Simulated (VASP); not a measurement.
# Sr2VCl6 (a cell with a defect) in VASP: single point with PBEsol+U

Aim: the single point of Sr2VCl6 (a cell with a defect) with PBEsol+U.

Program: VASP 6.6.1. These are calculated values, not measurements. Logs are shortened: lines on timing, memory, paths and dates and some standing lists are left out, and cuts for length are marked.

## Step 1: The cell of the first run

The cell holds a defect, 9 atoms: a = 4.933 Å, b = 14.800 Å, c = 4.933 Å, α = 60.00°, β = 60.00°, γ = 60.00°.

## Step 2: Single point, PBEsol+U

Contents of INCAR:

```
  ALGO = Normal
  EDIFF = 1E-7
  ENCUT = 520
  GGA = PS
  ISIF = 2
  ISMEAR = -1
  ISYM = 0
  LASPH = True
  LCHARG = False
  LDAU = True
  LDAUJ = 0 0 0
  LDAUL = -1 2 -1
  LDAUPRINT = 1
  LDAUTYPE = 2
  LDAUU = 0 3.25 0
  LMAXMIX = 4
  LREAL = False
  LWAVE = False
  NBANDS = 48
  NELM = 150
  PREC = Accurate
  SIGMA = 0.05
```

Contents of KPOINTS:

```
k-points
0
Gamma
  4 2 4
```

Contents of POSCAR:

```
Sr2VCl6
1.0
    0.0000000000      3.4883500000      3.4883500000
   10.4650500000      0.0000000000     10.4650500000
    3.4883500000      3.4883500000      0.0000000000
Sr V Cl
2 1 6
Direct
    0.0000000000      0.0000000000      0.0000000000
    0.0000000000      0.3333333300      0.0000000000
    0.0000000000      0.6666666700      0.0000000000
    0.2500000000      0.0833333300      0.2500000000
    0.2500000000      0.4166666700      0.2500000000
    0.2500000000      0.7500000000      0.2500000000
    0.7500000000      0.2500000000      0.7500000000
    0.7500000000      0.5833333300      0.7500000000
    0.7500000000      0.9166666700      0.7500000000
```

Potentials or basis: VASP PAW PBE potentials, release 64 (Sr_sv, V_sv, Cl).

On the command line:

```console
cat potpaw_PBE.64/Sr_sv/POTCAR potpaw_PBE.64/V_sv/POTCAR potpaw_PBE.64/Cl/POTCAR > POTCAR
mpirun -np 1 vasp_std > vasp.out
```

OUTCAR:

```text
EDIFF = 1E-7
   ENCUT = 520
   GGA = PS
   ISIF = 2
   ISMEAR = -1
   ISYM = 0
   LASPH = True
   LREAL = False
   NELM = 150
   PREC = Accurate

 ion  position               nearest neighbor table
   1  0.000  0.000  0.000-   4 3.02   9 3.02   7 3.02   6 3.02   9 3.02   9 3.02   4 3.02   4 3.02
                             2 4.93   2 4.93   2 4.93
   2  0.000  0.333  0.000-   7 3.02   4 3.02   8 3.02   7 3.02   7 3.02   5 3.02   5 3.02   5 3.02
                             1 4.93   1 4.93   1 4.93
   3  0.000  0.667  0.000-
   4  0.250  0.083  0.250-   1 3.02   2 3.02   1 3.02   1 3.02
   5  0.250  0.417  0.250-   2 3.02   2 3.02   2 3.02
   6  0.250  0.750  0.250-   1 3.02
   7  0.750  0.250  0.750-   2 3.02   1 3.02   2 3.02   2 3.02
   8  0.750  0.583  0.750-   2 3.02
   9  0.750  0.917  0.750-   1 3.02   1 3.02   1 3.02

IMPORTANT INFORMATION: All symmetrisations will be switched off!
NOSYMM: (Re-)initialisation of all symmetry stuff for point group C_1.

----------------------------------------------------------------------------------------

                                     Primitive cell

  volume of cell :     254.6897

  direct lattice vectors                    reciprocal lattice vectors
     0.000000000  3.488350000  3.488350000    -0.143334241  0.143334241  0.143334241
    10.465050000  0.000000000 10.465050000     0.047778080 -0.047778080  0.047778080
     3.488350000  3.488350000  0.000000000     0.143334241  0.143334241 -0.143334241

  length of vectors
     4.933271880 14.799815641  4.933271880     0.248262188  0.082754063  0.248262188

  position of ions in fractional coordinates (direct lattice)
     0.000000000  0.000000000  0.000000000
     0.000000000  0.333333330  0.000000000
     0.000000000  0.666666670  0.000000000
     0.250000000  0.083333330  0.250000000
     0.250000000  0.416666670  0.250000000
     0.250000000  0.750000000  0.250000000
     0.750000000  0.250000000  0.750000000
     0.750000000  0.583333330  0.750000000
     0.750000000  0.916666670  0.750000000

  ion indices of the primitive-cell ions
   primitive index   ion index
                 1           1
                 2           2
                 3           3
                 4           4
                 5           5
                 6           6
                 7           7
                 8           8
                 9           9

----------------------------------------------------------------------------------------

 KPOINTS: k-points

Automatic generation of k-mesh.
 Grid dimensions read from file:
 generate k-points for:    4    2    4

 Generating k-lattice:

  Cartesian coordinates                     Fractional coordinates (reciprocal lattice)
    -0.035833560  0.035833560  0.035833560     0.250000000  0.000000000  0.000000000
     0.023889040 -0.023889040  0.023889040     0.000000000  0.500000000  0.000000000
     0.035833560  0.035833560 -0.035833560     0.000000000  0.000000000  0.250000000

  Length of vectors
     0.062065547  0.041377031  0.062065547

  Shift w.r.t. Gamma in fractional coordinates (k-lattice)
     0.000000000  0.000000000  0.000000000

 -----------------------------------------------------------------------------
|                                                                             |
|           W    W    AA    RRRRR   N    N  II  N    N   GGGG   !!!           |
|           W    W   A  A   R    R  NN   N  II  NN   N  G    G  !!!           |
|           W    W  A    A  R    R  N N  N  II  N N  N  G       !!!           |
|           W WW W  AAAAAA  RRRRR   N  N N  II  N  N N  G  GGG   !            |
|           WW  WW  A    A  R   R   N   NN  II  N   NN  G    G                |
|           W    W  A    A  R    R  N    N  II  N    N   GGGG   !!!           |
|                                                                             |
|     Your reciprocal lattice and k-lattice belong to different lattice       |
|     classes:                                                                |
|                                                                             |
|        The reciprocal lattice is hexagonal,                                 |
|        whereas your k-lattice is body-centered orthorhombic.                |
|                                                                             |
|     Results are often still useful ...                                      |
|                                                                             |
 -----------------------------------------------------------------------------

 WARNING: IBZKPT: internal override: KBLOWUP is changed to .FALSE.
      ... skipping the blow-up phase ...

 Subroutine IBZKPT returns following result:
 ===========================================

 Found     20 irreducible k-points:

 Following reciprocal coordinates:
            Coordinates               Weight
  0.000000  0.000000  0.000000      1.000000
  0.250000  0.000000  0.000000      2.000000
  0.500000  0.000000  0.000000      1.000000
  0.000000  0.500000  0.000000      1.000000
  0.250000  0.500000  0.000000      2.000000
  0.500000  0.500000  0.000000      1.000000
[... 12 lines left out ...]
  0.250000  0.500000  0.500000      2.000000
  0.500000  0.500000  0.500000      1.000000
   k-points           NKPTS =     20   k-points in BZ     NKDIM =     20   number of bands    NBANDS=     48
   number of dos      NEDOS =    301   number of ions     NIONS =      9
   total plane-waves  NPLWV = 179200
   dimension x,y,z NGX =    40 NGY =  112 NGZ =   40
   dimension x,y,z NGXF=    80 NGYF=  224 NGZF=   80
   ions per type =               2   1   6
   NGX,Y,Z   is equivalent  to a cutoff of  13.48, 12.58, 13.48 a.u.
   NGXF,Y,Z  is equivalent  to a cutoff of  26.96, 25.16, 26.96 a.u.
 SYSTEM =  unknown system
   PREC   = accura    normal or accurate (medium, high low for compatibility)
   ISTART =      0    job   : 0-new  1-cont  2-samecut
   ICHARG =      2    charge: 1-file 2-atom 10-const
   ISPIN  =      1    spin polarized calculation?
   LNONCOLLINEAR =      F non collinear calculations
   LSORBIT =      F    spin-orbit coupling
   LASPH  =      T    aspherical Exc in radial PAW
   ENCUT  =  520.0 eV  38.22 Ry    6.18 a.u.   9.17 27.52  9.17*2*pi/ulx,y,z
   NELM   =    150;   NELMIN=  2; NELMDL= -5     # of ELM steps
   EDIFF  = 0.1E-06   stopping-criterion for ELM
   LREAL  =      F    real-space projection
   EDIFFG = 0.1E-05   stopping-criterion for IOM
   NSW    =      0    number of steps for IOM
   IBRION =     -1    ionic relax: 0-MD 1-quasi-New 2-CG
   NFREE  =      0    steps in history (QN), initial steepest desc. (CG)
   ISIF   =      2    stress and relaxation
   ISYM   =      0    0-nonsym 1-usesym 2-fastsym
   POTIM  = 0.5000    time-step for ionic-motion
   TEBEG  =    0.0;   TEEND  =   0.0 temperature during run
   PSTRESS=    0.0 pullay stress
   NELECT =      75.0000    total number of electrons
   NUPDOWN=      -1.0000    fix difference up-down
   EMIN   =  10.00;   EMAX   =-10.00  energy-range for DOS
   EFERMI =   0.00;   METHOD = LEGACY
   ISMEAR =    -1;   SIGMA  =   0.05  broadening in eV -4-tet -1-fermi 0-gaus
   EFERMI_NEDOS =   21; number of points for ismear=-14 and -15
   IALGO  =     38    algorithm
   IMIX   =      4    mixing-type and parameters
     AMIX     =   0.40;   BMIX     =  1.00
     AMIX_MAG =   1.60;   BMIX_MAG =  1.00
  volume/ion in A,a.u.               =      28.30       190.97
  Fermi-wavevector in a.u.,A,eV,Ry     =   1.089159  2.058213 16.140159  1.186268
  Thomas-Fermi vector in A             =   2.225357
   LORBIT       =      0    0 simple, 1 ext, 2 COOP (PROOUT), +10 PAW based schemes
 LDA+U is selected, type is set to LDAUTYPE =  2
   angular momentum for each species LDAUL =    -1    2   -1
   U (eV)           for each species LDAUU =   0.0  3.2  0.0
   J (eV)           for each species LDAUJ =   0.0  0.0  0.0
   GGA     = PS    functional components
   LHFCALC =     F    Hartree Fock is set to
   AEXX    =    0.0000 exact exchange contribution
   IVDW    =     0    specifies the selected vdW correction
   LEPSILON=     F    determine dielectric tensor
   LRPA    =     F    only Hartree local field effects (RPA)
 non-spin polarized calculation
  energy-cutoff  :      520.00
  volume of cell :      254.69
 maximum number of plane-waves:      6876
 NGX is ok and might be reduce to    40
   NGX = 19   NGY = 55   NGZ = 19

atom =   3  type =  2  l = 2

 onsite density matrix

spin component  1

  0.0384 -0.0001  0.0014  0.0001  0.0001
 -0.0001  0.0384 -0.0007  0.0001  0.0013
  0.0014 -0.0007  0.6628  0.0007 -0.0000
  0.0001  0.0001  0.0007  0.0384  0.0012
  0.0001  0.0013 -0.0000  0.0012  0.6626

spin component  2

  0.0384 -0.0001  0.0014  0.0001  0.0001
 -0.0001  0.0384 -0.0007  0.0001  0.0013
  0.0014 -0.0007  0.6628  0.0007 -0.0000
  0.0001  0.0001  0.0007  0.0384  0.0012
  0.0001  0.0013 -0.0000  0.0012  0.6626

 occupancies and eigenvectors

  o =  0.0381  v =  0.5746  0.5775 -0.0000 -0.5800 -0.0001  0.0000  0.0000  0.0000  0.0000  0.0000      0.0000  0.0000  0.0000  0.0000  0.0000  0.0000  0.0000  0.0000  0.0000  0.0000
  o =  0.0381  v =  0.0000  0.0000  0.0000  0.0000  0.0000  0.5746  0.5775 -0.0000 -0.5800 -0.0001      0.0000  0.0000  0.0000  0.0000  0.0000  0.0000  0.0000  0.0000  0.0000  0.0000
  o =  0.0385  v =  0.0000  0.0000  0.0000  0.0000  0.0000  0.2392  0.5592 -0.0009  0.7938 -0.0028      0.0000  0.0000  0.0000  0.0000  0.0000  0.0000  0.0000  0.0000  0.0000  0.0000
  o =  0.0385  v =  0.2392  0.5592 -0.0009  0.7938 -0.0028  0.0000  0.0000  0.0000  0.0000  0.0000      0.0000  0.0000  0.0000  0.0000  0.0000  0.0000  0.0000  0.0000  0.0000  0.0000
  o =  0.0385  v =  0.0000  0.0000  0.0000  0.0000  0.0000  0.7827 -0.5948 -0.0026  0.1832  0.0007      0.0000  0.0000  0.0000  0.0000  0.0000  0.0000  0.0000  0.0000  0.0000  0.0000
  o =  0.0385  v =  0.7827 -0.5948 -0.0026  0.1832  0.0007  0.0000  0.0000  0.0000  0.0000  0.0000      0.0000  0.0000  0.0000  0.0000  0.0000  0.0000  0.0000  0.0000  0.0000  0.0000
  o =  0.6626  v = -0.0005 -0.0018 -0.1657 -0.0021 -0.9862  0.0000  0.0000  0.0000  0.0000  0.0000      0.0000  0.0000  0.0000  0.0000  0.0000  0.0000  0.0000  0.0000  0.0000  0.0000
  o =  0.6626  v =  0.0000  0.0000  0.0000  0.0000  0.0000 -0.0005 -0.0018 -0.1657 -0.0021 -0.9862      0.0000  0.0000  0.0000  0.0000  0.0000  0.0000  0.0000  0.0000  0.0000  0.0000
  o =  0.6628  v =  0.0000  0.0000  0.0000  0.0000  0.0000  0.0022 -0.0014  0.9862  0.0008 -0.1657      0.0000  0.0000  0.0000  0.0000  0.0000  0.0000  0.0000  0.0000  0.0000  0.0000
  o =  0.6628  v =  0.0022 -0.0014  0.9862  0.0008 -0.1657  0.0000  0.0000  0.0000  0.0000  0.0000      0.0000  0.0000  0.0000  0.0000  0.0000  0.0000  0.0000  0.0000  0.0000  0.0000

 number of electron      75.0000001 magnetization

 Free energy of the ion-electron system (eV)
  ---------------------------------------------------
  ext. energy  EPLUGINS =         0.00000000
  ---------------------------------------------------
  free energy    TOTEN  =       -37.37582816 eV

  energy without entropy =      -37.26614698  energy(sigma->0) =      -37.32098757

 E-fermi :   1.6187     XC(G=0):  -8.4597

 val. band max:        1.5949227714   @ k =  -0.2500   0.0000   0.2500
 cond. band min:       3.4364861101   @ k =   0.5000   0.5000   0.0000
 fundamental gap:      1.8415633387
 Fermi energy:         1.6186627738

 k-point     1 :       0.0000    0.0000    0.0000
  band No.  band energies     occupation
      1     -62.8112      2.00000
      2     -36.7471      2.00000
      3     -36.7468      2.00000
      4     -36.7407      2.00000
      5     -32.7161      2.00000
      6     -32.7144      2.00000
[... 40 lines left out ...]
     47       6.5568      0.00000
     48       6.5568      0.00000
[... 967 lines left out ...]
     47       7.2390      0.00000
     48       7.3133      0.00000

------------------------ aborting loop because EDIFF is reached ----------------------------------------

  FORCE on cell =-STRESS in cart. coord.  units (eV):
  Direction    XX          YY          ZZ          XY          YZ          ZX
  --------------------------------------------------------------------------------------
  -------------------------------------------------------------------------------------
  Total       -6.8461342     -6.8461484     -6.8462263     -0.0639464     -0.0639357      0.0639024
  in kB      -43.0669962    -43.0670857    -43.0675755     -0.4022675     -0.4022002      0.4019910
  external PRESSURE =     -43.0672192 kB  Pullay stress =       0.0000000 kB

 VOLUME and BASIS-vectors are now :
 -----------------------------------------------------------------------------
  energy-cutoff  :      520.00
  volume of cell :      254.69
      direct lattice vectors                 reciprocal lattice vectors
     0.000000000  3.488350000  3.488350000    -0.143334241  0.143334241  0.143334241
    10.465050000  0.000000000 10.465050000     0.047778080 -0.047778080  0.047778080
     3.488350000  3.488350000  0.000000000     0.143334241  0.143334241 -0.143334241

 POSITION                                       TOTAL-FORCE (eV/Angst)
 -----------------------------------------------------------------------------------
      0.00000      0.00000      0.00000        -0.014818      0.014847     -0.014817
      3.48835      0.00000      3.48835         0.014885     -0.014845      0.014884
      6.97670      0.00000      6.97670        -0.000242     -0.000013     -0.000243
      1.74417      1.74418      1.74417         0.005622     -0.005628      0.005622
      5.23253      1.74418      5.23253         0.360738     -0.360681      0.360750
      8.72087      1.74418      8.72087        -0.395119      0.395167     -0.395146
      5.23252      5.23252      5.23252        -0.005601      0.005630     -0.005601
      8.72087      5.23252      8.72087         0.395143     -0.395170      0.395170
     12.20923      5.23252     12.20923        -0.360608      0.360693     -0.360621
 -----------------------------------------------------------------------------------
    total drift:                               -0.000261     -0.000016     -0.000260

  FREE ENERGIE OF THE ION-ELECTRON SYSTEM (eV)
  ---------------------------------------------------
  free  energy   TOTEN  =       -37.3758281601 eV

  energy  without entropy=      -37.2661469835  energy(sigma->0) =      -37.32098757
```

It took 14 min on 1 thread of Intel Xeon 8259CL, shared host; peak memory 0.57 GiB.

What came out:

```yaml
Free_energy: -37.3758 eV
Pressure: -4.3 GPa
Largest_force: 0.684 eV/Å
Band_gap_on_the_k_mesh: zero (an odd number of electrons rules out a gap without spin polarisation)
```

Forces on the atoms (eV/Å):
```
Sr  -0.015  0.015 -0.015
Sr   0.015 -0.015  0.015
V    0.000  0.000  0.000
Cl   0.006 -0.006  0.006
Cl   0.361 -0.361  0.361
Cl  -0.395  0.395 -0.395
Cl  -0.006  0.006 -0.006
Cl   0.395 -0.395  0.395
Cl  -0.361  0.361 -0.361
```

Eigenvalues of the final occupation matrices:
| site | spin | trace | eigenvalues |
| --- | --- | --- | --- |
| site 3 d | 1 | 1.44 | 0.04 0.04 0.04 0.66 0.66 |
| site 3 d | 2 | 1.44 | 0.04 0.04 0.04 0.66 0.66 |

Caveat: the k points lie up to 0.39 Å⁻¹ apart, too coarse for converged energies and pressures of a metal; the PAW data sets were made with another functional, which shifts forces and pressure a little; an odd number of electrons without spin polarisation forces a metal; a magnetic or distorted state may lie lower; the run has no spin polarisation; U without spin polarisation on a metal has little footing.

The gap in the log of VASP goes by the Fermi energy; the results here count the filled bands.